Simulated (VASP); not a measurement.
# Mn (Fd-3m) in VASP: single point with PBE

Aim: the single point of Mn with PBE.

All numbers are computed with VASP 6.6.1; they aren't measurements. Logs are shortened: lines on timing, memory, paths and dates and some standing lists are left out, and cuts for length are marked.

## 1. The cell of the first run

The structure is cubic, space group Fd-3m (No. 227). Conventional cell: a = 4.953 Å, b = 4.953 Å, c = 4.953 Å, α = 90.00°, β = 90.00°, γ = 90.00°. Mn (site symmetry -43m) has 4 Mn at 2.14 Å within 2.8 Å.

## 2. Single point, PBE

The input, INCAR:

```
SYSTEM = Mn
PREC     = Accurate       ! precision mode
ENCUT    = 520            ! plane-wave cutoff, eV
EDIFF    = 1E-6           ! SCF threshold, eV
ISMEAR   = -1             ! smearing method
SIGMA    = 0.13605693000000002 ! smearing width, eV
LREAL    = .False.        ! projectors in reciprocal space
LASPH    = .True.         ! aspherical terms in the spheres
NELM     = 60             ! most SCF steps
ALGO     = Normal         ! electronic algorithm
ISIF     = 2              ! what is computed and relaxed
LWAVE    = .False.        ! write WAVECAR
LCHARG   = .False.        ! write CHGCAR
GGA      = PE             ! functional
NBANDS   = 20             ! bands
```

The input, KPOINTS:

```
Automatic mesh
0
Gamma
  9 9 9
  0 0 0
```

The input, POSCAR:

```
Mn
1.0
    0.0000000000      2.4764726127      2.4764726127
    2.4764726127      0.0000000000      2.4764726127
    2.4764726127      2.4764726127      0.0000000000
Mn
2
Direct
    0.0000000000      0.0000000000      0.0000000000
    0.2500000000      0.2500000000      0.2500000000
```

Potentials or basis: VASP PAW PBE potentials, release 64 (Mn_pv).

Command:

```
$ cat potpaw_PBE.64/Mn_pv/POTCAR > POTCAR
$ mpirun -np 1 vasp_std > vasp.out
```

OUTCAR:

```text
SYSTEM = Mn
   PREC = Accurate
   ENCUT = 520
   EDIFF = 1E-6
   ISMEAR = -1
   LREAL = .False.
   LASPH = .True.
   NELM = 60
   ISIF = 2
   GGA = PE

 ion  position               nearest neighbor table
   1  0.000  0.000  0.000-   2 2.14   2 2.14   2 2.14   2 2.14
   2  0.250  0.250  0.250-   1 2.14   1 2.14   1 2.14   1 2.14

  LATTYP: Found a face centered cubic cell.
 ALAT       =     4.9529452254

  Lattice vectors:

 A1 = (   0.0000000000,   2.4764726127,   2.4764726127)
 A2 = (   2.4764726127,   0.0000000000,   2.4764726127)
 A3 = (   2.4764726127,   2.4764726127,   0.0000000000)

Analysis of symmetry for initial positions (statically):
=====================================================================
 Subroutine PRICEL returns:
 Original cell was already a primitive cell.

 Routine SETGRP: Setting up the symmetry group for a
 face centered cubic supercell.

 Subroutine GETGRP returns: Found 48 space group operations
 (whereof 24 operations were pure point group operations)
 out of a pool of 48 trial point group operations.

The static configuration has the point symmetry T_d .
 The point group associated with its full space group is O_h .

Analysis of symmetry for dynamics (positions and initial velocities):
=====================================================================
 Subroutine PRICEL returns:
 Original cell was already a primitive cell.

 Routine SETGRP: Setting up the symmetry group for a
 face centered cubic supercell.

 Subroutine GETGRP returns: Found 48 space group operations
 (whereof 24 operations were pure point group operations)
 out of a pool of 48 trial point group operations.

The dynamic configuration has the point symmetry T_d .
 The point group associated with its full space group is O_h .

 Subroutine INISYM returns: Found 48 space group operations
 (whereof 24 operations are pure point group operations),
 and found     1 'primitive' translations

----------------------------------------------------------------------------------------

                                     Primitive cell

  volume of cell :      30.3760

  direct lattice vectors                    reciprocal lattice vectors
     0.000000000  2.476472613  2.476472613    -0.201900072  0.201900072  0.201900072
     2.476472613  0.000000000  2.476472613     0.201900072 -0.201900072  0.201900072
     2.476472613  2.476472613  0.000000000     0.201900072  0.201900072 -0.201900072

  length of vectors
     3.502261156  3.502261156  3.502261156     0.349701184  0.349701184  0.349701184

  position of ions in fractional coordinates (direct lattice)
     0.000000000  0.000000000  0.000000000
     0.250000000  0.250000000  0.250000000

  ion indices of the primitive-cell ions
   primitive index   ion index
                 1           1
                 2           2

----------------------------------------------------------------------------------------

 KPOINTS: Automatic mesh

Automatic generation of k-mesh.
 Grid dimensions read from file:
 generate k-points for:    9    9    9

 Generating k-lattice:

  Cartesian coordinates                     Fractional coordinates (reciprocal lattice)
    -0.022433341  0.022433341  0.022433341     0.111111111  0.000000000  0.000000000
     0.022433341 -0.022433341  0.022433341     0.000000000  0.111111111  0.000000000
     0.022433341  0.022433341 -0.022433341     0.000000000  0.000000000  0.111111111

  Length of vectors
     0.038855687  0.038855687  0.038855687

  Shift w.r.t. Gamma in fractional coordinates (k-lattice)
     0.000000000  0.000000000  0.000000000

 Subroutine IBZKPT returns following result:
 ===========================================

 Found     35 irreducible k-points:

 Following reciprocal coordinates:
            Coordinates               Weight
  0.000000  0.000000  0.000000      1.000000
  0.111111  0.000000  0.000000      8.000000
  0.222222  0.000000  0.000000      8.000000
  0.333333  0.000000  0.000000      8.000000
  0.444444  0.000000  0.000000      8.000000
  0.111111  0.111111  0.000000      6.000000
[... 16 lines left out ...]
 -0.333333  0.333333  0.000000     12.000000
  0.444444  0.444444  0.000000      6.000000
 [... further k-points ...]
   k-points           NKPTS =     35   k-points in BZ     NKDIM =     35   number of bands    NBANDS=     20
   number of dos      NEDOS =    301   number of ions     NIONS =      2
   total plane-waves  NPLWV =  21952
   dimension x,y,z NGX =    28 NGY =   28 NGZ =   28
   dimension x,y,z NGXF=    56 NGYF=   56 NGZF=   56
   ions per type =               2
   NGX,Y,Z   is equivalent  to a cutoff of  13.29, 13.29, 13.29 a.u.
   NGXF,Y,Z  is equivalent  to a cutoff of  26.58, 26.58, 26.58 a.u.
 SYSTEM =  Mn
   PREC   = accura    normal or accurate (medium, high low for compatibility)
   ISTART =      0    job   : 0-new  1-cont  2-samecut
   ICHARG =      2    charge: 1-file 2-atom 10-const
   ISPIN  =      1    spin polarized calculation?
   LNONCOLLINEAR =      F non collinear calculations
   LSORBIT =      F    spin-orbit coupling
   LASPH  =      T    aspherical Exc in radial PAW
   ENCUT  =  520.0 eV  38.22 Ry    6.18 a.u.   6.51  6.51  6.51*2*pi/ulx,y,z
   NELM   =     60;   NELMIN=  2; NELMDL= -5     # of ELM steps
   EDIFF  = 0.1E-05   stopping-criterion for ELM
   LREAL  =      F    real-space projection
   EDIFFG = 0.1E-04   stopping-criterion for IOM
   NSW    =      0    number of steps for IOM
   IBRION =     -1    ionic relax: 0-MD 1-quasi-New 2-CG
   NFREE  =      0    steps in history (QN), initial steepest desc. (CG)
   ISIF   =      2    stress and relaxation
   ISYM   =      2    0-nonsym 1-usesym 2-fastsym
   POTIM  = 0.5000    time-step for ionic-motion
   TEBEG  =    0.0;   TEEND  =   0.0 temperature during run
   PSTRESS=    0.0 pullay stress
   NELECT =      26.0000    total number of electrons
   NUPDOWN=      -1.0000    fix difference up-down
   EMIN   =  10.00;   EMAX   =-10.00  energy-range for DOS
   EFERMI =   0.00;   METHOD = LEGACY
   ISMEAR =    -1;   SIGMA  =   0.14  broadening in eV -4-tet -1-fermi 0-gaus
   EFERMI_NEDOS =   21; number of points for ismear=-14 and -15
   IALGO  =     38    algorithm
   IMIX   =      4    mixing-type and parameters
     AMIX     =   0.40;   BMIX     =  1.00
     AMIX_MAG =   1.60;   BMIX_MAG =  1.00
  volume/ion in A,a.u.               =      15.19       102.49
  Fermi-wavevector in a.u.,A,eV,Ry     =   1.554375  2.937342 32.872779  2.416081
  Thomas-Fermi vector in A             =   2.658470
   LORBIT       =      0    0 simple, 1 ext, 2 COOP (PROOUT), +10 PAW based schemes
   GGA     = PE    functional components
   LHFCALC =     F    Hartree Fock is set to
   AEXX    =    0.0000 exact exchange contribution
   IVDW    =     0    specifies the selected vdW correction
   LEPSILON=     F    determine dielectric tensor
   LRPA    =     F    only Hartree local field effects (RPA)
 non-spin polarized calculation
  energy-cutoff  :      520.00
  volume of cell :       30.38
 maximum number of plane-waves:       869
 NGX is ok and might be reduce to    28
   NGX = 13   NGY = 13   NGZ = 13

 number of electron      25.9999972 magnetization

 Free energy of the ion-electron system (eV)
  ---------------------------------------------------
  ext. energy  EPLUGINS =         0.00000000
  ---------------------------------------------------
  free energy    TOTEN  =       -15.23820432 eV

  energy without entropy =      -15.09772643  energy(sigma->0) =      -15.16796538

 E-fermi :   6.0736     XC(G=0): -11.6874

 val. band max:        6.0592631775   @ k =  -0.3333   0.3333   0.0000
 cond. band min:       6.0820865276   @ k =  -0.3333   0.4444   0.2222
 fundamental gap:      0.0228233501
 Fermi energy:         6.0736307188

 k-point     1 :       0.0000    0.0000    0.0000
  band No.  band energies     occupation
      1     -41.8303      2.00000
      2     -41.8303      2.00000
      3     -41.8303      2.00000
      4     -41.1165      2.00000
      5     -41.1165      2.00000
      6     -41.1165      2.00000
[... 12 lines left out ...]
     19      20.5379      0.00000
     20      20.5379      0.00000

 k-point     2 :       0.1111    0.0000    0.0000
  band No.  band energies     occupation
      1     -41.8410      2.00000
      2     -41.8410      2.00000
      3     -41.8299      2.00000
      4     -41.1191      2.00000
      5     -41.1057      2.00000
      6     -41.1057      2.00000
[... 12 lines left out ...]
     19      19.4772      0.00000
     20      19.4772      0.00000

 k-point     3 :       0.2222    0.0000    0.0000
  band No.  band energies     occupation
      1     -41.8669      2.00000
      2     -41.8669      2.00000
      3     -41.8295      2.00000
      4     -41.1251      2.00000
      5     -41.0797      2.00000
      6     -41.0797      2.00000
[... 12 lines left out ...]
     19      18.4758      0.00000
     20      18.4758      0.00000

 k-point     4 :       0.3333    0.0000    0.0000
  band No.  band energies     occupation
      1     -41.8944      2.00000
      2     -41.8944      2.00000
      3     -41.8299      2.00000
      4     -41.1311      2.00000
      5     -41.0521      2.00000
      6     -41.0521      2.00000
[... 12 lines left out ...]
     19      17.7133      0.00000
     20      17.7133      0.00000

 k-point     5 :       0.4444    0.0000    0.0000
  band No.  band energies     occupation
      1     -41.9114      2.00000
      2     -41.9114      2.00000
      3     -41.8306      2.00000
      4     -41.1345      2.00000
      5     -41.0350      2.00000
      6     -41.0350      2.00000
[... 12 lines left out ...]
     19      17.2813      0.00000
     20      17.2814      0.00000
[... 353 lines left out ...]
      6     -40.9623      2.00000
[... 12 lines left out ...]
     19      12.1492      0.00000
     20      12.8738      0.00000

 k-point    22 :      -0.4444    0.3333    0.0000
  band No.  band energies     occupation
      1     -42.0094      2.00000
      2     -41.9752      2.00000
      3     -41.5806      2.00000
      4     -41.3823      2.00000
      5     -40.9717      2.00000
      6     -40.9441      2.00000
[... 12 lines left out ...]
     19      11.0219      0.00000
     20      13.1807      0.00000

 k-point    23 :      -0.3333    0.3333    0.0000
  band No.  band energies     occupation
      1     -42.0147      2.00000
      2     -41.9560      2.00000
      3     -41.6221      2.00000
      4     -41.3377      2.00000
      5     -40.9906      2.00000
      6     -40.9416      2.00000
[... 12 lines left out ...]
     19      10.6325      0.00000
     20      14.3060      0.00000

 k-point    24 :       0.4444    0.4444    0.0000
  band No.  band energies     occupation
      1     -41.9942      2.00000
      2     -41.9942      2.00000
      3     -41.5460      2.00000
      4     -41.4232      2.00000
      5     -40.9530      2.00000
      6     -40.9530      2.00000
[... 12 lines left out ...]
     19      12.0051      0.00000
     20      12.0051      0.00000

 [... further k-points ...]

------------------------ aborting loop because EDIFF is reached ----------------------------------------

  FORCE on cell =-STRESS in cart. coord.  units (eV):
  Direction    XX          YY          ZZ          XY          YZ          ZX
  --------------------------------------------------------------------------------------
  -------------------------------------------------------------------------------------
  Total        0.1186367      0.1186367      0.1186367      0.0000000     -0.0000000     -0.0000000
  in kB        6.2574762      6.2574762      6.2574762      0.0000000     -0.0000000     -0.0000000
  external PRESSURE =       6.2574762 kB  Pullay stress =       0.0000000 kB

 VOLUME and BASIS-vectors are now :
 -----------------------------------------------------------------------------
  energy-cutoff  :      520.00
  volume of cell :       30.38
      direct lattice vectors                 reciprocal lattice vectors
     0.000000000  2.476472613  2.476472613    -0.201900072  0.201900072  0.201900072
     2.476472613  0.000000000  2.476472613     0.201900072 -0.201900072  0.201900072
     2.476472613  2.476472613  0.000000000     0.201900072  0.201900072 -0.201900072

 POSITION                                       TOTAL-FORCE (eV/Angst)
 -----------------------------------------------------------------------------------
      0.00000      0.00000      0.00000        -0.000000     -0.000000     -0.000000
      1.23824      1.23824      1.23824         0.000000      0.000000      0.000000
 -----------------------------------------------------------------------------------
    total drift:                                0.000000      0.000000      0.000000

  FREE ENERGIE OF THE ION-ELECTRON SYSTEM (eV)
  ---------------------------------------------------
  free  energy   TOTEN  =       -15.2382043198 eV

  energy  without entropy=      -15.0977264349  energy(sigma->0) =      -15.16796538
```

It took 44 s on 1 thread of Intel Xeon 8259CL, shared host; peak memory 0.16 GiB.

What came out:

```yaml
Free_energy: -15.2382 eV
Pressure: 0.6 GPa
Band_gap_on_the_k_mesh: zero (band 13 reaches 6.48 eV, above the bottom of band 14 at 5.96 eV)
```

Caveat: the run has no spin polarisation.
